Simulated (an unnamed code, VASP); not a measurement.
**Two plane-wave programs on Hf4Br**

File INCAR:

```
PREC = Accurate
ENCUT = 520
EDIFF = 1E-7
ISMEAR = 0
SIGMA = 0.1
LREAL = F
LASPH = T
NELM = 100
ALGO = Normal
ISIF = 2
LWAVE = F
LCHARG = F
GGA = PE
NBANDS = 32
```

The input KPOINTS:

```
regular mesh
0
Gamma
  3 3 3
```

POSCAR

```
Hf4Br
1.0
    3.4266064200      1.9783521400      3.0735527000
   -3.4266064200      1.9783521400      3.0735527000
    0.0000000000     -3.9567042800      3.0735527000
Hf Br
4 1
Direct
    0.5000000000      0.5000000000      0.5000000000
    0.5000000000      0.5000000000      0.0000000000
    0.0000000000      0.5000000000      0.5000000000
    0.5000000000      0.0000000000      0.5000000000
    0.0000000000      0.0000000000      0.0000000000
```

Input for the unnamed code:

```yaml
crystal:
  lattice:
    - [3.42660642, 1.97835214, 3.0735527]
    - [-3.42660642, 1.97835214, 3.0735527]
    - [0.0, -3.95670428, 3.0735527]
  atoms:
    - { symbol: Hf, position: [0.5, 0.5, 0.5] }
    - { symbol: Hf, position: [0.5, 0.5, 0.0] }
    - { symbol: Hf, position: [0.0, 0.5, 0.5] }
    - { symbol: Hf, position: [0.5, 0.0, 0.5] }
    - { symbol: Br, position: [0.0, 0.0, 0.0] }
basis:
  ecutwfc: 420
kpoints:
  mp_grid: { grid: [3, 3, 3] }
hamiltonian:
  xc: pbe
scf:
  occupations: { method: gaussian, width: 0.1 }
  lower_state_search: "off"
output:
  forces: true
  stress: true
  eigenvalues: true
```

Alike in both runs: task single point; functional PBE; k mesh 3 × 3 × 3; occupations gaussian, width 0.1 eV; no spin polarisation.

```csv
,VASP,unnamed code
version,VASP 6.6.1,unnamed code
potentials or method,"VASP PAW PBE potentials, release 64 (Hf_pv, Br)","scalar-relativistic, plane waves, PAW"
plane-wave cutoff (eV),520,420
valence electrons in the cell,47,111
```

|  | VASP | unnamed code | unnamed code less VASP |
| --- | --- | --- | --- |
| gap on the k mesh at the Fermi level (eV) | none | none | - |
| pressure (GPa) | 11.7 | 12.2 | +0.44 |
| traceless stress, the component that is largest in VASP (GPa) | 0.73 | 0.72 | -0.005 |

A gap of «none» marks a metal or a gap that the smearing closes. With one functional, cell and mesh, what is left measures potentials, basis and numerics. VASP's potentials hold 47 valence electrons a cell and the unnamed code's 111, so a difference there can come from the potentials and not from the codes.

The k mesh is coarse, so the values compare programs but aren't converged. Neither program's run includes spin-orbit coupling.

Cost of the runs:

- unnamed code: 7.1 s of wall time on 1 thread of an Intel Xeon at 2.5 GHz (Skylake/Cascade Lake), started by `dft run input.yaml --threads 1 --pin off --max-ram 2560MiB --backend cpu --events-out ev --progress --plain --runs-dir out`.

Each time is that of a single run on a host shared with other jobs, which can slow it. A run may also have computed things that aren't shown. The unnamed code was a development build. These times show the scale of the cost.
